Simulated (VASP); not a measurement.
Here is a VASP 6.6.1 calculation.

File INCAR:

```
SYSTEM = ZnCd3O4
  PREC = Accurate
  ENCUT = 700
  EDIFF = 1E-6
  ISMEAR = 0
  SIGMA = 0.2
  LREAL = .FALSE.
  LASPH = .TRUE.
  NELM = 120
  ALGO = Normal
  ISIF = 2
  LWAVE = .FALSE.
  LCHARG = .FALSE.
  GGA = PE
  NBANDS = 58
  GGA_COMPAT = .FALSE.
```

The input KPOINTS:

```
Automatic mesh
0
G
  4 4 4
  0 0 0
```

The input POSCAR:

```
ZnCd3O4
1.0
    4.9841706264     -0.0012568419      0.0012605365
   -0.0010198396      5.0292785148      0.0042987456
    0.0012662991      0.0048998233      4.9841155415
Zn Cd O
1 3 4
Direct
    0.0000489223     -0.0000572235      0.0000191004
    0.0003996683      0.5000719799      0.4999766010
    0.5001937840      0.0000729246      0.4998986605
    0.5002099281      0.5000320197     -0.0001217245
    0.7676165166      0.7675098894      0.2323102648
    0.7676721421      0.2323841195      0.7678743453
    0.2319635731      0.7677043660      0.7679484720
    0.2318954655      0.2322819243      0.2320942803
```

Potentials or basis: VASP PAW PBE potentials, release 64 (Zn, Cd_sv_GW, O).

Launch:

```sh
$ cat potpaw_PBE.64/Zn/POTCAR potpaw_PBE.64/Cd_sv_GW/POTCAR potpaw_PBE.64/O/POTCAR > POTCAR
$ mpirun -np 1 vasp_std > vasp.out
```

**Question.** Predict the band gap on the k mesh.

**Answer.** Zero (filled and empty bands touch).

**Question.** Predict the pressure.

**Answer.** 0.1 GPa.

**Question.** Predict the largest force.

**Answer.** 0.044 eV/Å.

Forces in eV/Å, atoms in the order of the input:
```
Zn   0.000  0.003 -0.002
Cd   0.001 -0.001  0.000
Cd   0.002  0.003  0.001
Cd   0.001  0.001  0.001
O   -0.026 -0.027  0.024
O   -0.026  0.022 -0.025
O    0.024 -0.027 -0.025
O    0.025  0.025  0.026
```

Caveat: semilocal functionals underestimate gaps, and a narrow one can read as zero.

Cost: the PBE single point behind this (8 atoms in its input) took 12 min on one MPI rank of AMD EPYC 7R43 (Zen 3). The host was shared with other jobs.
